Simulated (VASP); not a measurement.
# TiTe2 (P-3m1) in VASP: further runs, part 2 of 3

VASP 6.6.1. Earlier steps stand in the parts before.

### 3 Single point, PBE (strain +0.025 along x and y, +0.050 along z)

File INCAR:

```
  PREC = Accurate
  ENCUT = 520
  EDIFF = 1E-6
  ISMEAR = 0
  SIGMA = 0.15
  LREAL = False
  LASPH = True
  NELM = 60
  ALGO = Normal
  ISIF = 2
  LWAVE = False
  LCHARG = False
  GGA = PE
  NBANDS = 19
```

File KPOINTS:

```
Automatic mesh
0
Gamma
  12 12 8
```

File POSCAR:

```
TiTe2
1.0
    3.8714259098      0.0000000000      0.0000000000
   -1.9357129549      3.3527531868      0.0000000000
    0.0000000000      0.0000000000      6.8229000000
Ti Te
1 2
Direct
    0.0000000000      0.0000000000      0.0000000000
    0.6666666667      0.3333333333      0.2628000000
    0.3333333333      0.6666666667      0.7372000000
```

Potentials or basis: VASP PAW PBE potentials, release 64 (Ti_sv, Te).

Launch:

```bash
$ cat potpaw_PBE.64/Ti_sv/POTCAR potpaw_PBE.64/Te/POTCAR > POTCAR
$ mpirun -np 1 vasp_std > vasp.out
```

OUTCAR:

```text
PREC = Accurate
   ENCUT = 520
   EDIFF = 1E-6
   ISMEAR = 0
   LREAL = False
   LASPH = True
   NELM = 60
   ISIF = 2
   GGA = PE

 ion  position               nearest neighbor table
   1  0.000  0.000  0.000-   2 2.87   3 2.87   2 2.87   3 2.87   2 2.87   3 2.87
   2  0.667  0.333  0.263-   1 2.87   1 2.87   1 2.87
   3  0.333  0.667  0.737-   1 2.87   1 2.87   1 2.87

  LATTYP: Found a hexagonal cell.
 ALAT       =     3.8714259098
 C/A-ratio  =     1.7623739054

  Lattice vectors:

 A1 = (   3.8714259098,   0.0000000000,   0.0000000000)
 A2 = (  -1.9357129549,   3.3527531868,   0.0000000000)
 A3 = (   0.0000000000,   0.0000000000,   6.8229000000)

Analysis of symmetry for initial positions (statically):
=====================================================================
 Subroutine PRICEL returns:
 Original cell was already a primitive cell.

 Routine SETGRP: Setting up the symmetry group for a
 hexagonal supercell.

 Subroutine GETGRP returns: Found 12 space group operations
 (whereof 12 operations were pure point group operations)
 out of a pool of 24 trial point group operations.

The static configuration has the point symmetry D_3d.

Analysis of symmetry for dynamics (positions and initial velocities):
=====================================================================
 Subroutine PRICEL returns:
 Original cell was already a primitive cell.

 Routine SETGRP: Setting up the symmetry group for a
 hexagonal supercell.

 Subroutine GETGRP returns: Found 12 space group operations
 (whereof 12 operations were pure point group operations)
 out of a pool of 24 trial point group operations.

The dynamic configuration has the point symmetry D_3d.

 Subroutine INISYM returns: Found 12 space group operations
 (whereof 12 operations are pure point group operations),
 and found     1 'primitive' translations

----------------------------------------------------------------------------------------

                                     Primitive cell

  volume of cell :      88.5608

  direct lattice vectors                    reciprocal lattice vectors
     3.871425910  0.000000000  0.000000000     0.258302761  0.149131168  0.000000000
    -1.935712955  3.352753187  0.000000000     0.000000000  0.298262337  0.000000000
     0.000000000  0.000000000  6.822900000     0.000000000  0.000000000  0.146565244

  length of vectors
     3.871425910  3.871425910  6.822900000     0.298262337  0.298262337  0.146565244

  position of ions in fractional coordinates (direct lattice)
     0.000000000  0.000000000  0.000000000
     0.666666667  0.333333333  0.262800000
     0.333333333  0.666666667  0.737200000

  ion indices of the primitive-cell ions
   primitive index   ion index
                 1           1
                 2           2
                 3           3

----------------------------------------------------------------------------------------

 KPOINTS: Automatic mesh

Automatic generation of k-mesh.
 Grid dimensions read from file:
 generate k-points for:   12   12    8

 Generating k-lattice:

  Cartesian coordinates                     Fractional coordinates (reciprocal lattice)
     0.021525230  0.012427597  0.000000000     0.083333333  0.000000000  0.000000000
     0.000000000  0.024855195  0.000000000     0.000000000  0.083333333  0.000000000
     0.000000000  0.000000000  0.018320655     0.000000000  0.000000000  0.125000000

  Length of vectors
     0.024855195  0.024855195  0.018320655

  Shift w.r.t. Gamma in fractional coordinates (k-lattice)
     0.000000000  0.000000000  0.000000000

 Subroutine IBZKPT returns following result:
 ===========================================

 Found    131 irreducible k-points:

 Following reciprocal coordinates:
            Coordinates               Weight
  0.000000  0.000000  0.000000      1.000000
  0.083333  0.000000  0.000000      6.000000
  0.166667  0.000000  0.000000      6.000000
  0.250000  0.000000  0.000000      6.000000
  0.333333  0.000000  0.000000      6.000000
  0.416667  0.000000  0.000000      6.000000
[... 16 lines left out ...]
  0.166667  0.000000  0.125000      6.000000
  0.000000  0.166667  0.125000      6.000000
 [... further k-points ...]
   k-points           NKPTS =    131   k-points in BZ     NKDIM =    131   number of bands    NBANDS=     19
   number of dos      NEDOS =    301   number of ions     NIONS =      3
   total plane-waves  NPLWV =  48600
   dimension x,y,z NGX =    30 NGY =   30 NGZ =   54
   dimension x,y,z NGXF=    60 NGYF=   60 NGZF=  108
   ions per type =               1   2
   NGX,Y,Z   is equivalent  to a cutoff of  12.88, 12.88, 13.16 a.u.
   NGXF,Y,Z  is equivalent  to a cutoff of  25.77, 25.77, 26.32 a.u.
 SYSTEM =  unknown system
   PREC   = accura    normal or accurate (medium, high low for compatibility)
   ISTART =      0    job   : 0-new  1-cont  2-samecut
   ICHARG =      2    charge: 1-file 2-atom 10-const
   ISPIN  =      1    spin polarized calculation?
   LNONCOLLINEAR =      F non collinear calculations
   LSORBIT =      F    spin-orbit coupling
   LASPH  =      T    aspherical Exc in radial PAW
   ENCUT  =  520.0 eV  38.22 Ry    6.18 a.u.   7.20  7.20 12.69*2*pi/ulx,y,z
   NELM   =     60;   NELMIN=  2; NELMDL= -5     # of ELM steps
   EDIFF  = 0.1E-05   stopping-criterion for ELM
   LREAL  =      F    real-space projection
   EDIFFG = 0.1E-04   stopping-criterion for IOM
   NSW    =      0    number of steps for IOM
   IBRION =     -1    ionic relax: 0-MD 1-quasi-New 2-CG
   NFREE  =      0    steps in history (QN), initial steepest desc. (CG)
   ISIF   =      2    stress and relaxation
   ISYM   =      2    0-nonsym 1-usesym 2-fastsym
   POTIM  = 0.5000    time-step for ionic-motion
   TEBEG  =    0.0;   TEEND  =   0.0 temperature during run
   PSTRESS=    0.0 pullay stress
   NELECT =      24.0000    total number of electrons
   NUPDOWN=      -1.0000    fix difference up-down
   EMIN   =  10.00;   EMAX   =-10.00  energy-range for DOS
   EFERMI =   0.00;   METHOD = LEGACY
   ISMEAR =     0;   SIGMA  =   0.15  broadening in eV -4-tet -1-fermi 0-gaus
   EFERMI_NEDOS =   21; number of points for ismear=-14 and -15
   IALGO  =     38    algorithm
   IMIX   =      4    mixing-type and parameters
     AMIX     =   0.40;   BMIX     =  1.00
     AMIX_MAG =   1.60;   BMIX_MAG =  1.00
  volume/ion in A,a.u.               =      29.52       199.21
  Fermi-wavevector in a.u.,A,eV,Ry     =   1.059412  2.001998 15.270539  1.122353
  Thomas-Fermi vector in A             =   2.194756
   LORBIT       =      0    0 simple, 1 ext, 2 COOP (PROOUT), +10 PAW based schemes
   GGA     = PE    functional components
   LHFCALC =     F    Hartree Fock is set to
   AEXX    =    0.0000 exact exchange contribution
   IVDW    =     0    specifies the selected vdW correction
   LEPSILON=     F    determine dielectric tensor
   LRPA    =     F    only Hartree local field effects (RPA)
 non-spin polarized calculation
 Gauss-broadening in eV      SIGMA  =   0.15
  energy-cutoff  :      520.00
  volume of cell :       88.56
 maximum number of plane-waves:      2402
 NGX is ok and might be reduce to    30

 number of electron      23.9999995 magnetization

 Free energy of the ion-electron system (eV)
  ---------------------------------------------------
  ext. energy  EPLUGINS =         0.00000000
  ---------------------------------------------------
  free energy    TOTEN  =       -16.11104864 eV

  energy without entropy =      -16.09580441  energy(sigma->0) =      -16.10342653

 E-fermi :   5.7200     XC(G=0):  -9.4187

 val. band max:        5.7188781035   @ k =   0.3333   0.0000   0.1250
 cond. band min:       5.7335897033   @ k =   0.4167   0.0000   0.0000
 fundamental gap:      0.0147115998
 Fermi energy:         5.7200273235

 k-point     1 :       0.0000    0.0000    0.0000
  band No.  band energies     occupation
      1     -51.9870      2.00000
      2     -28.2265      2.00000
      3     -28.2265      2.00000
      4     -28.1673      2.00000
      5      -6.1677      2.00000
      6      -5.0158      2.00000
[... 11 lines left out ...]
     18      10.7689      0.00000
     19      10.7909      0.00000
[... 489 lines left out ...]
      3     -28.2282      2.00000
      4     -28.1658      2.00000
      5      -5.8724      2.00000
      6      -4.9257      2.00000
[... 11 lines left out ...]
     18      11.8547      0.00000
     19      11.8790      0.00000

 [... further k-points ...]

------------------------ aborting loop because EDIFF is reached ----------------------------------------

  FORCE on cell =-STRESS in cart. coord.  units (eV):
  Direction    XX          YY          ZZ          XY          YZ          ZX
  --------------------------------------------------------------------------------------
  -------------------------------------------------------------------------------------
  Total       -2.3054501     -2.3054501     -2.6930410      0.0000000      0.0000000      0.0000000
  in kB      -41.7085193    -41.7085193    -48.7205303      0.0000000      0.0000000      0.0000000
  external PRESSURE =     -44.0458563 kB  Pullay stress =       0.0000000 kB

 VOLUME and BASIS-vectors are now :
 -----------------------------------------------------------------------------
  energy-cutoff  :      520.00
  volume of cell :       88.56
      direct lattice vectors                 reciprocal lattice vectors
     3.871425910  0.000000000  0.000000000     0.258302761  0.149131168  0.000000000
    -1.935712955  3.352753187  0.000000000     0.000000000  0.298262337  0.000000000
     0.000000000  0.000000000  6.822900000     0.000000000  0.000000000  0.146565244

 POSITION                                       TOTAL-FORCE (eV/Angst)
 -----------------------------------------------------------------------------------
      0.00000      0.00000      0.00000         0.000000      0.000000      0.000000
      1.93571      1.11758      1.79306        -0.000000      0.000000     -0.792255
     -0.00000      2.23517      5.02984         0.000000     -0.000000      0.792255
 -----------------------------------------------------------------------------------
    total drift:                               -0.000000      0.000000     -0.000000

  FREE ENERGIE OF THE ION-ELECTRON SYSTEM (eV)
  ---------------------------------------------------
  free  energy   TOTEN  =       -16.1110486420 eV

  energy  without entropy=      -16.0958044091  energy(sigma->0) =      -16.10342653
```

stdout:

```text
POSCAR found type information on POSCAR TiTe
 POSCAR found :  2 types and       3 ions
 scaLAPACK will be used
 LDA part: xc-table for (Slater+PW92), standard interpolation
 POSCAR, INCAR and KPOINTS ok, starting setup
 FFT: planning ... GRIDC
 FFT: planning ... GRID_SOFT
 FFT: planning ... GRID
 WAVECAR not read
 entering main loop
```

Run time: 2.4 min. Hardware: 1 thread of Intel Xeon 6975P-C (Granite Rapids), shared host; peak memory 0.36 GiB.

Results:

- Free energy: -16.1110 eV
- Pressure: -4.4 GPa
- Largest force: 0.792 eV/Å
- Band gap on the k mesh: zero (bands 12 and 13 overlap by 0.58 eV)

Forces in eV/Å, atoms in the order of the input:
```
Ti   0.000  0.000  0.000
Te   0.000  0.000 -0.792
Te   0.000  0.000  0.792
```

Levels at points of the mesh, in eV from the Fermi level:
```
           k point  band 8  band 9  band 10  band 11  band 12  band 13  band 14  band 15  band 16  band 17
(0.00, 0.00, 0.00)   -1.45   -1.45     0.22     0.30     0.37     0.37     0.91     0.91     2.68     2.68
(0.50, 0.00, 0.00)   -3.43   -2.44    -2.19    -1.58    -0.98    -0.01     1.01     1.30     2.17     2.85
(0.00, 0.00, 0.50)   -2.45   -1.40    -1.40     0.37     0.37     0.67     0.67     0.78     2.99     2.99
(0.50, 0.00, 0.50)   -4.09   -2.23    -1.79    -1.06    -0.56    -0.20     1.00     1.29     2.31     2.96
```

Caveat: the cell differs from its parent crystal (strain +0.025 along x and y, +0.050 along z); the cell stands under tension; spin-orbit coupling is left out, which moves the levels of the heavy elements; this functional lacks dispersion, which binds layers or chains, so the pressure and a relaxed spacing across them are unreliable.

(Continued in part 3 of 3.)
